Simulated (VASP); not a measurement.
# Te2Mo in VASP: notebook

Runs on Te2Mo. Level: PBE+D3(BJ). Tasks: single point.

All numbers are computed with VASP 6.6.1; they aren't measurements. Logs are shortened: lines on timing, memory, paths and dates and some standing lists are left out, and cuts for length are marked.

## Step 1: The cell of the first run

The cell holds a slab with vacuum, 3 atoms: a = 3.776 Å, b = 3.776 Å, c = 32.000 Å, α = 90.00°, β = 90.00°, γ = 120.00°.

## Step 2: Single point, PBE+D3(BJ)

INCAR reads:

```
PREC     = Accurate       # precision mode
ENCUT    = 400            # plane-wave cutoff, eV
EDIFF    = 1E-6           # SCF threshold, eV
ISMEAR   = 0              # smearing method
SIGMA    = 0.02           # smearing width, eV
LREAL    = False          # projectors in reciprocal space
LASPH    = True           # aspherical terms in the spheres
NELM     = 120            # most SCF steps
ALGO     = Normal         # electronic algorithm
ISIF     = 2              # what is computed and relaxed
LWAVE    = False          # write WAVECAR
LCHARG   = False          # write CHGCAR
LDIPOL   = True         
IDIPOL   = 3            
DIPOL    = 0.5 0.5 0.500
GGA      = PE             # functional
IVDW     = 12             # dispersion correction
NBANDS   = 20             # bands
GGA_COMPAT= False        
NELMDL   = -8
```

KPOINTS reads:

```
Automatic mesh
0
Gamma
  9 9 1
```

POSCAR reads:

```
Te2Mo
1.0
    3.7758142400      0.0000000000      0.0000000000
   -1.8879071200      3.2699510518      0.0000000000
    0.0000000000      0.0000000000     32.0000000000
Mo Te
1 2
Direct
    0.0000000000      0.0000000000      0.5000000000
    0.3333333333      0.6666666667      0.5553877608
    0.3333333333      0.6666666667      0.4446122392
```

Potentials or basis: VASP PAW PBE potentials, release 64 (Mo_sv, Te).

The run is started by

```console
> cat potpaw_PBE.64/Mo_sv/POTCAR potpaw_PBE.64/Te/POTCAR > POTCAR
> mpirun -np 1 vasp_std > vasp.out
```

OUTCAR:

```text
PREC = Accurate
   ENCUT = 400
   EDIFF = 1E-6
   ISMEAR = 0
   LREAL = False
   LASPH = True
   NELM = 120
   ISIF = 2
   GGA = PE
   IVDW = 12
   NELMDL = -8
 IVDW          = 12

 ion  position               nearest neighbor table
   1  0.000  0.000  0.500-   2 2.81   3 2.81   2 2.81   3 2.81   2 2.81   3 2.81
   2  0.333  0.667  0.555-   1 2.81   1 2.81   1 2.81   3 3.54
   3  0.333  0.667  0.445-   1 2.81   1 2.81   1 2.81   2 3.54

  LATTYP: Found a hexagonal cell.
 ALAT       =     3.7758142400
 C/A-ratio  =     8.4749931978

  Lattice vectors:

 A1 = (   3.7758142400,   0.0000000000,   0.0000000000)
 A2 = (  -1.8879071200,   3.2699510518,   0.0000000000)
 A3 = (   0.0000000000,   0.0000000000,  32.0000000000)

Analysis of symmetry for initial positions (statically):
=====================================================================
 Subroutine PRICEL returns:
 Original cell was already a primitive cell.

 Routine SETGRP: Setting up the symmetry group for a
 hexagonal supercell.

 Subroutine GETGRP returns: Found 12 space group operations
 (whereof 12 operations were pure point group operations)
 out of a pool of 24 trial point group operations.

The static configuration has the point symmetry D_3h.

Analysis of symmetry for dynamics (positions and initial velocities):
=====================================================================
 Subroutine PRICEL returns:
 Original cell was already a primitive cell.

 Routine SETGRP: Setting up the symmetry group for a
 hexagonal supercell.

 Subroutine GETGRP returns: Found 12 space group operations
 (whereof 12 operations were pure point group operations)
 out of a pool of 24 trial point group operations.

The dynamic configuration has the point symmetry D_3h.

 Subroutine INISYM returns: Found 12 space group operations
 (whereof 12 operations are pure point group operations),
 and found     1 'primitive' translations

----------------------------------------------------------------------------------------

                                     Primitive cell

  volume of cell :     395.0953

  direct lattice vectors                    reciprocal lattice vectors
     3.775814240  0.000000000  0.000000000     0.264843537  0.152907488  0.000000000
    -1.887907120  3.269951052  0.000000000     0.000000000  0.305814975  0.000000000
     0.000000000  0.000000000 32.000000000     0.000000000  0.000000000  0.031250000

  length of vectors
     3.775814240  3.775814240 32.000000000     0.305814975  0.305814975  0.031250000

  position of ions in fractional coordinates (direct lattice)
     0.000000000  0.000000000  0.500000000
     0.333333333  0.666666667  0.555387761
     0.333333333  0.666666667  0.444612239

  ion indices of the primitive-cell ions
   primitive index   ion index
                 1           1
                 2           2
                 3           3

----------------------------------------------------------------------------------------

 KPOINTS: Automatic mesh

Automatic generation of k-mesh.
 Grid dimensions read from file:
 generate k-points for:    9    9    1

 Generating k-lattice:

  Cartesian coordinates                     Fractional coordinates (reciprocal lattice)
     0.029427060  0.016989721  0.000000000     0.111111111  0.000000000  0.000000000
     0.000000000  0.033979442  0.000000000     0.000000000  0.111111111  0.000000000
     0.000000000  0.000000000  0.031250000     0.000000000  0.000000000  1.000000000

  Length of vectors
     0.033979442  0.033979442  0.031250000

  Shift w.r.t. Gamma in fractional coordinates (k-lattice)
     0.000000000  0.000000000  0.000000000

 Subroutine IBZKPT returns following result:
 ===========================================

 Found     12 irreducible k-points:

 Following reciprocal coordinates:
            Coordinates               Weight
  0.000000  0.000000  0.000000      1.000000
  0.111111 -0.000000  0.000000      6.000000
  0.222222  0.000000  0.000000      6.000000
  0.333333  0.000000  0.000000      6.000000
  0.444444  0.000000  0.000000      6.000000
  0.111111  0.111111  0.000000      6.000000
  0.222222  0.111111  0.000000     12.000000
  0.333333  0.111111  0.000000     12.000000
  0.444444  0.111111  0.000000      6.000000
  0.222222  0.222222  0.000000      6.000000
  0.333333  0.222222  0.000000     12.000000
  0.333333  0.333333  0.000000      2.000000
   k-points           NKPTS =     12   k-points in BZ     NKDIM =     12   number of bands    NBANDS=     20
   number of dos      NEDOS =    301   number of ions     NIONS =      3
   total plane-waves  NPLWV = 164640
   dimension x,y,z NGX =    28 NGY =   28 NGZ =  210
   dimension x,y,z NGXF=    56 NGYF=   56 NGZF=  420
   ions per type =               1   2
   NGX,Y,Z   is equivalent  to a cutoff of  12.33, 12.33, 10.91 a.u.
   NGXF,Y,Z  is equivalent  to a cutoff of  24.66, 24.66, 21.82 a.u.
 SYSTEM =  unknown system
   PREC   = accura    normal or accurate (medium, high low for compatibility)
   ISTART =      0    job   : 0-new  1-cont  2-samecut
   ICHARG =      2    charge: 1-file 2-atom 10-const
   ISPIN  =      1    spin polarized calculation?
   LNONCOLLINEAR =      F non collinear calculations
   LSORBIT =      F    spin-orbit coupling
   LASPH  =      T    aspherical Exc in radial PAW
   ENCUT  =  400.0 eV  29.40 Ry    5.42 a.u.   6.16  6.16 52.18*2*pi/ulx,y,z
   NELM   =    120;   NELMIN=  2; NELMDL= -8     # of ELM steps
   EDIFF  = 0.1E-05   stopping-criterion for ELM
   LREAL  =      F    real-space projection
   EDIFFG = 0.1E-04   stopping-criterion for IOM
   NSW    =      0    number of steps for IOM
   IBRION =     -1    ionic relax: 0-MD 1-quasi-New 2-CG
   NFREE  =      0    steps in history (QN), initial steepest desc. (CG)
   ISIF   =      2    stress and relaxation
   ISYM   =      2    0-nonsym 1-usesym 2-fastsym
   POTIM  = 0.5000    time-step for ionic-motion
   TEBEG  =    0.0;   TEEND  =   0.0 temperature during run
   PSTRESS=    0.0 pullay stress
   NELECT =      26.0000    total number of electrons
   NUPDOWN=      -1.0000    fix difference up-down
   EMIN   =  10.00;   EMAX   =-10.00  energy-range for DOS
   EFERMI =   0.00;   METHOD = LEGACY
   ISMEAR =     0;   SIGMA  =   0.02  broadening in eV -4-tet -1-fermi 0-gaus
   EFERMI_NEDOS =   21; number of points for ismear=-14 and -15
   IALGO  =     38    algorithm
   IMIX   =      4    mixing-type and parameters
     AMIX     =   0.40;   BMIX     =  1.00
     AMIX_MAG =   1.60;   BMIX_MAG =  1.00
  volume/ion in A,a.u.               =     131.70       888.74
  Fermi-wavevector in a.u.,A,eV,Ry     =   0.660945  1.249005  5.943682  0.436848
  Thomas-Fermi vector in A             =   1.733551
   LORBIT       =      0    0 simple, 1 ext, 2 COOP (PROOUT), +10 PAW based schemes
   GGA     = PE    functional components
   LHFCALC =     F    Hartree Fock is set to
   AEXX    =    0.0000 exact exchange contribution
   IVDW    =    12    specifies the selected vdW correction
   LEPSILON=     F    determine dielectric tensor
   LRPA    =     F    only Hartree local field effects (RPA)
 non-spin polarized calculation
 Gauss-broadening in eV      SIGMA  =   0.02
  energy-cutoff  :      400.00
  volume of cell :      395.10
 maximum number of plane-waves:      7224
 NGX is ok and might be reduce to    28
   NGX = 13   NGY = 13   NGZ =105

 dipolmoment           0.000000      0.000000      0.000000 electrons x Angstroem

 number of electron      26.0000005 magnetization

 dipolmoment           0.000000      0.000000     -0.000000 electrons x Angstroem

 Free energy of the ion-electron system (eV)
  ---------------------------------------------------
  ext. energy  EPLUGINS =         0.00000000
  ---------------------------------------------------
  free energy    TOTEN  =       -17.76432162 eV

  energy without entropy =      -17.76432162  energy(sigma->0) =      -17.76432162

 E-fermi :  -2.2934     XC(G=0):  -2.4858

 val. band max:       -2.5884612608   @ k =   0.0000   0.0000   0.0000
 cond. band min:      -1.9132875695   @ k =   0.3333   0.3333   0.0000
 fundamental gap:      0.6751736913
 Fermi energy:        -2.2933929645

 k-point     1 :       0.0000    0.0000    0.0000
  band No.  band energies     occupation
      1     -63.4067      2.00000
      2     -37.4768      2.00000
      3     -37.4768      2.00000
      4     -37.4463      2.00000
      5     -14.4925      2.00000
      6     -13.5310      2.00000
[... 12 lines left out ...]
     19       2.1003      0.00000
     20       2.4639      0.00000

 k-point     2 :       0.1111   -0.0000    0.0000
  band No.  band energies     occupation
      1     -63.4063      2.00000
      2     -37.4834      2.00000
      3     -37.4783      2.00000
      4     -37.4448      2.00000
      5     -14.3666      2.00000
      6     -13.4483      2.00000
[... 12 lines left out ...]
     19       2.2801      0.00000
     20       2.6767      0.00000

 k-point     3 :       0.2222    0.0000    0.0000
  band No.  band energies     occupation
      1     -63.4053      2.00000
      2     -37.5003      2.00000
      3     -37.4822      2.00000
      4     -37.4411      2.00000
      5     -14.0188      2.00000
      6     -13.2213      2.00000
[... 12 lines left out ...]
     19       2.7792      0.00000
     20       3.1956      0.00000

 k-point     4 :       0.3333    0.0000    0.0000
  band No.  band energies     occupation
      1     -63.4042      2.00000
      2     -37.5197      2.00000
      3     -37.4868      2.00000
      4     -37.4370      2.00000
      5     -13.5539      2.00000
      6     -12.9242      2.00000
[... 153 lines left out ...]
 k-point    11 :       0.3333    0.2222    0.0000
  band No.  band energies     occupation
      1     -63.4031      2.00000
      2     -37.5258      2.00000
      3     -37.5033      2.00000
      4     -37.4332      2.00000
      5     -13.0409      2.00000
      6     -12.5954      2.00000
[... 12 lines left out ...]
     19       3.4754      0.00000
     20       4.3894      0.00000

 k-point    12 :       0.3333    0.3333    0.0000
  band No.  band energies     occupation
      1     -63.4029      2.00000
      2     -37.5211      2.00000
      3     -37.5122      2.00000
      4     -37.4325      2.00000
      5     -12.9398      2.00000
      6     -12.5283      2.00000
[... 12 lines left out ...]
     19       2.6058      0.00000
     20       4.7652      0.00000

------------------------ aborting loop because EDIFF is reached ----------------------------------------

 vacuum level on the upper side and lower side of the slab       (xc-potential included)        -0.007        -0.007

 Edisp (eV)   -1.19452

 E8    (eV) :    -0.5848

  FORCE on cell =-STRESS in cart. coord.  units (eV):
  Direction    XX          YY          ZZ          XY          YZ          ZX
  --------------------------------------------------------------------------------------
  -------------------------------------------------------------------------------------
  Total      -5.31579    -5.31579    -2.00954     0.00000     0.00000     0.00000
  in kB     -21.55640   -21.55640    -8.14903     0.00000     0.00000     0.00000
  external pressure =      -17.09 kB  Pullay stress =        0.00 kB

 VOLUME and BASIS-vectors are now :
 -----------------------------------------------------------------------------
  energy-cutoff  :      400.00
  volume of cell :      395.10
      direct lattice vectors                 reciprocal lattice vectors
     3.775814240  0.000000000  0.000000000     0.264843537  0.152907488  0.000000000
    -1.887907120  3.269951052  0.000000000     0.000000000  0.305814975  0.000000000
     0.000000000  0.000000000 32.000000000     0.000000000  0.000000000  0.031250000

 POSITION                                       TOTAL-FORCE (eV/Angst)
 -----------------------------------------------------------------------------------
      0.00000      0.00000     16.00000         0.000000      0.000000      0.000000
     -0.00000      2.17997     17.77241        -0.000000     -0.000000     -0.536204
     -0.00000      2.17997     14.22759        -0.000000      0.000000      0.536204
 -----------------------------------------------------------------------------------
    total drift:                                0.000000     -0.000000     -0.000000

  FREE ENERGIE OF THE ION-ELECTRON SYSTEM (eV)
  ---------------------------------------------------
  free  energy   TOTEN  =       -18.9588442701 eV

  energy  without entropy=      -18.9588442701  energy(sigma->0) =      -18.95884427

 vacuum level on the upper side and lower side of the slab         2.461         2.461
```

Run time: 3.1 min. Hardware: 1 thread of Intel Xeon 8481C, shared host; peak memory 0.44 GiB.

What came out:

| Quantity | Value |
| --- | --- |
| Free energy | -18.9588 eV |
| Largest force | 0.536 eV/Å |
| Band gap on the k mesh | 0.68 eV (least direct gap 0.72 eV) |
| Dispersion energy per atom | -0.398 eV |

Forces in eV/Å, atoms in the order of the input:
```
Mo   0.000  0.000  0.000
Te   0.000  0.000 -0.536
Te   0.000  0.000  0.536
```

Caveat: spin-orbit coupling is left out, which moves the levels of the heavy elements.

## Step 3: Single point, PBE+D3(BJ)

This run uses another cell than the first one.

INCAR reads:

```
  PREC = Accurate
  ENCUT = 400
  EDIFF = 1E-6
  ISMEAR = 0
  SIGMA = 0.05
  LREAL = False
  LASPH = True
  NELM = 120
  ALGO = Normal
  ISIF = 2
  LWAVE = False
  LCHARG = False
  LDIPOL = True
  IDIPOL = 3
  DIPOL = 0.5 0.5 0.255
  GGA = PE
  IVDW = 12
  NBANDS = 20
  GGA_COMPAT = False
  NELMDL = -8
```

KPOINTS is that of step 2.

POSCAR reads:

```
Te2Mo
1.0
    3.5045967839      0.0000000000      0.0000000000
   -1.7522983919      3.0350698449      0.0000000000
    0.0000000000      0.0000000000     24.7664281984
Mo Te
1 2
Direct
    0.0000000000      0.0000000000      0.2550471549
    0.3333333333      0.6666666667      0.3283967326
    0.3333333333      0.6666666667      0.1816975772
```

Potentials or basis: VASP PAW PBE potentials, release 64 (Mo_sv, Te).

The run is started by

```console
> cat potpaw_PBE.64/Mo_sv/POTCAR potpaw_PBE.64/Te/POTCAR > POTCAR
> mpirun -np 1 vasp_std > vasp.out
```

It took 63 s on 1 thread of Intel Xeon 8481C, shared host; peak memory 0.3 GiB.

The run converged. Its results:

```
Free energy                : -19.2092 eV
Largest force              : 0.016 eV/Å
Band gap on the k mesh     : 1.19 eV
Dispersion energy per atom : -0.401 eV
```

Forces in eV/Å, atoms in the order of the input:
```
Mo   0.000  0.000  0.000
Te   0.000  0.000  0.016
Te   0.000  0.000 -0.016
```

Levels at points of the mesh, in eV from the valence-band top:
| k point | band 11 | band 12 | band 13 | band 14 | band 15 | band 16 |
| --- | --- | --- | --- | --- | --- | --- |
| (0.00, 0.00, 0.00) | -0.82 | -0.82 | -0.57 | 3.20 | 3.20 | 3.48 |

Caveat: spin-orbit coupling is left out, which moves the levels of the heavy elements.
